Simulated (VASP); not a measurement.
Runs of VASP 6.6.1 on TiN. The structure is that of space group Fm-3m (No. 225), or close to it. The cells are those of the table. 

```csv
cell,gap on the mesh (eV),pressure (GPa)
"a = 2.977 Å, angles 60.0°, 2 atoms",none,-7.3
"a = 2.936 Å, angles 60.0°, 2 atoms",none,5.8
"a = 3.017 Å, angles 60.0°, 2 atoms",none,-17.9
"a = 2.956 Å, angles 60.0°, 2 atoms",none,(a)
```

Alike in all rows: task single point; level LDA; potentials or basis VASP PAW LDA potentials, release 64 (Ti_sv, N); no spin polarisation; k mesh 12 × 12 × 12; cutoff (eV) 600; smearing methfessel-paxton 0.05 eV.

Fill in the values left out.

(a) -1.1.

Caveats: an odd number of electrons without spin polarisation forces a metal; a magnetic or distorted state may lie lower; the cell stands under tension (at least some runs); the cell stands under pressure (at least some runs).

A gap of «none» marks levels without a gap at the run's occupations.

Timing: 4 timed runs behind this (LDA single point; inputs of 2 atoms) took 13 to 23 s of wall time each, on one MPI rank of Intel Xeon 8481C. Launch command: `mpirun -np 1 vasp_std > vasp.out`. The hosts were shared with other jobs.
